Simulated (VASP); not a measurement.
Hg:

```xyz
1
Lattice="2.9208 0.0000 0.0000 0.0000 2.9208 0.0000 0.0000 0.0000 2.9208" Properties=species:S:1:pos:R:3 pbc="T T T"
Hg    0.0000    0.0000    0.0000
```

```yaml
Program: VASP 6.6.1
Task: relaxation of cell and atoms
Functional: BLYP
Potentials_or_basis: VASP PAW PBE potentials, release 64 (Hg)
Cutoff: 500 eV
k_mesh: 11 × 11 × 11
Occupations: fermi-dirac, width 0.1 eV
Spin: no spin polarisation
```

At the start: pressure 11.8 GPa; volume 24.92 Å³/atom.

Problem. How do energy, volume and symmetry change on relaxing?

Solution. Over 27 steps the energy falls by 358.5 meV/atom and the volume is 71.31 Å³/atom (+186.2 %); space group Pm-3m (No. 221, to 0.1 Å) before and after.

Step by step:
| step | energy change (eV) | largest force (eV/Å) | pressure (GPa) | volume (Å³) |
| --- | --- | --- | --- | --- |
| 1 | 0.0000 | 0.0000 | 11.75 | 24.92 |
| 2 | -0.2568 | 0.0000 | 2.45 | 32.11 |
| 3 | -0.2931 | 0.0000 | 1.58 | 35.06 |
| 4 | -0.3311 | 0.0000 | 0.59 | 41.49 |
| 5 | -0.3495 | 0.0000 | 0.03 | 56.63 |
| 6 | -0.3498 | 0.0000 | 0.04 | 57.84 |
| 7 | -0.3508 | 0.0000 | 0.08 | 60.31 |
| 8 | -0.3547 | 0.0000 | 0.14 | 65.45 |
| 9 | -0.3538 | 0.0000 | -0.35 | 76.61 |
| 10 | -0.3570 | 0.0000 | 0.11 | 68.13 |
| 11 | -0.3585 | 0.0000 | -0.03 | 72.29 |
| 12 | -0.3584 | 0.0000 | 0.03 | 71.00 |
| 13 | -0.3584 | 0.0000 | 0.03 | 71.00 |
| 14 | -0.3584 | 0.0000 | 0.03 | 71.01 |
| 15 | -0.3584 | 0.0000 | 0.03 | 71.01 |
| 16 | -0.3584 | 0.0000 | 0.03 | 71.01 |
| 17 | -0.3584 | 0.0000 | 0.03 | 71.01 |
| 18 | -0.3584 | 0.0000 | 0.03 | 71.01 |
| 19 | -0.3584 | 0.0000 | 0.03 | 71.01 |
| 20 | -0.3584 | 0.0000 | 0.03 | 71.01 |
| 21 | -0.3584 | 0.0000 | 0.03 | 71.01 |
| 22 | -0.3584 | 0.0000 | 0.03 | 71.02 |
| 23 | -0.3584 | 0.0000 | 0.03 | 71.03 |
| 24 | -0.3584 | 0.0000 | 0.03 | 71.04 |
| 25 | -0.3584 | 0.0000 | 0.03 | 71.08 |
| 26 | -0.3584 | 0.0000 | 0.02 | 71.16 |
| 27 | -0.3585 | 0.0000 | 0.02 | 71.31 |

Final structure:
```
CELL_PARAMETERS angstrom
4.14676 0.00000 0.00000
0.00000 4.14676 0.00000
0.00000 0.00000 4.14676
ATOMIC_POSITIONS crystal
Hg 0.00000 0.00000 0.00000
```

Caveat: the volume moved by over 15 % at a fixed basis, so the end points are rough; the PAW data sets were made with another functional, which shifts forces and pressure a little.

The BLYP cell relaxation behind this took 3.9 min (wall time) on one MPI rank of Intel Xeon 8481C. Launch command: `mpirun -np 1 vasp_std > vasp.out`. The host was shared, so the time is rough.
